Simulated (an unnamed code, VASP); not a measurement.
**One calculation of H2Os, two programs**

Contents of INCAR:

```
SYSTEM = H2Os
PREC = Accurate ; ENCUT = 600
EDIFF = 1E-6 ; ISMEAR = 0
SIGMA = 0.1 ; LREAL = .False.
LASPH = .True. ; NELM = 100
ALGO = Normal ; ISIF = 3
LWAVE = .False. ; LCHARG = .False.
GGA = PE ; IBRION = 2
NSW = 90 ; EDIFFG = -0.04
```

The input KPOINTS:

```
Automatic mesh
0
Gamma
  6 6 6
  0 0 0
```

The input POSCAR:

```
H2Os
1.0
    1.8013032626     -2.5045692009      0.0000000000
    1.8013032626      2.5045692009      0.0000000000
    0.0000000000      0.0000000000      2.5064091032
H Os
2 1
Direct
    0.8576475404      0.1423524596      0.5000000000
    0.1423524596      0.8576475404      0.5000000000
    0.5000000000      0.5000000000      0.5000000000
```

Input for the unnamed code:

```yaml
crystal:
  lattice:
    - [1.8013032626, -2.5045692009, 0.0]
    - [1.8013032626, 2.5045692009, 0.0]
    - [0.0, 0.0, 2.5064091032]
  atoms:
    - { symbol: H, position: [0.8576475404, 0.1423524596, 0.5] }
    - { symbol: H, position: [0.1423524596, 0.8576475404, 0.5] }
    - { symbol: Os, position: [0.5, 0.5, 0.5] }
basis:
  ecutwfc: 420
kpoints:
  mp_grid: { grid: [6, 6, 6] }
hamiltonian:
  xc: pbe
scf:
  occupations: { method: gaussian, width: 0.1 }
  lower_state_search: "off"
output:
  forces: true
  stress: true
  eigenvalues: true
relax:
  adjacent_minimum: "off"
  f_tol: 0.04
  max_steps: 70
  cell: { stress_tol: 0.4 }
```

Alike in both runs: task relaxation of cell and atoms; functional PBE; k mesh 6 × 6 × 6; occupations gaussian, width 0.1 eV; no spin polarisation.

```csv
,VASP,unnamed code
version,VASP 6.6.1,unnamed code
potentials or method,"VASP PAW PBE potentials, release 64 (H, Os)","scalar-relativistic, plane waves, PAW"
plane-wave cutoff (eV),600,420
valence electrons in the cell,10,18
```

```tsv
	VASP	unnamed code	unnamed code less VASP
gap on the k mesh at the Fermi level, each at its own relaxed structure (eV)	none	none	-
relaxed volume (Å³/atom)	7.67	7.64	-0.025
relaxed length of the cell vector where the two differ most in proportion (Å)	2.603	2.598	-0.0053
```

A gap of «none» marks a metal or a gap that the smearing closes. VASP's potentials hold 10 valence electrons a cell and the unnamed code's 18, so a difference there can come from the potentials and not from the codes.

The k mesh is coarse, so the values compare programs but aren't converged. Neither program's run includes spin-orbit coupling.

Cost of the runs:

- unnamed code: 12 s of wall time on 1 thread of an Arm Neoverse N1, started by `dft run input.yaml --threads 1 --pin off --max-ram 2560MiB --backend cpu --events-out ev --progress --plain --runs-dir out`.

Each time is that of a single run on a host shared with other jobs, which can slow it. The unnamed code's time covers its whole relaxation, of 6 steps. The unnamed code was a development build.
